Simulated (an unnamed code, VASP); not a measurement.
# Two plane-wave programs on Be

```
Be
1.0
     2.26460    0.00000    0.00000
    -1.13230    1.96120    0.00000
     0.00000    0.00000    3.56126
Be
2
Direct
  0.33333 0.66667 0.25000
  0.66667 0.33333 0.75000
```

Alike in both runs: task single point; functional r2SCAN; k mesh 16 × 16 × 9; occupations methfessel-paxton of order 1, width 0.2 eV; no spin polarisation.

```csv
,VASP,unnamed code
version,VASP 6.6.1,unnamed code
potentials or method,"VASP PAW PBE potentials, release 64 (Be)","plane waves (500 eV) with PAW, scalar-relativistic"
plane-wave cutoff (eV),520,500
valence electrons in the cell,4,4
```

```tsv
	VASP	unnamed code	unnamed code less VASP
pressure (GPa)	0.2	0.0	-0.20
traceless stress, the component that is largest in VASP (GPa)	0.00	-0.06	-0.065
```

VASP's potentials were made for PBE, not for r2SCAN.

How long it took:

|  | VASP | unnamed code |
| --- | --- | --- |
| wall time | not given | 1.3 s |
| run on | 1 core | 2 threads |
| processor | Intel Xeon Platinum 8488C (Sapphire Rapids) | Arm Neoverse V1 |
| launch command | `mpirun -np 1 vasp_std > vasp.out` | `dft run input.yaml --threads 2 --pin off --max-ram 5120MiB --backend cpu --events-out ev --progress --plain --runs-dir out` |

Each time is that of a single run on a shared host, so it is rough. A time includes anything else that the run computed. The unnamed code was a development build. These times show the scale of the cost.
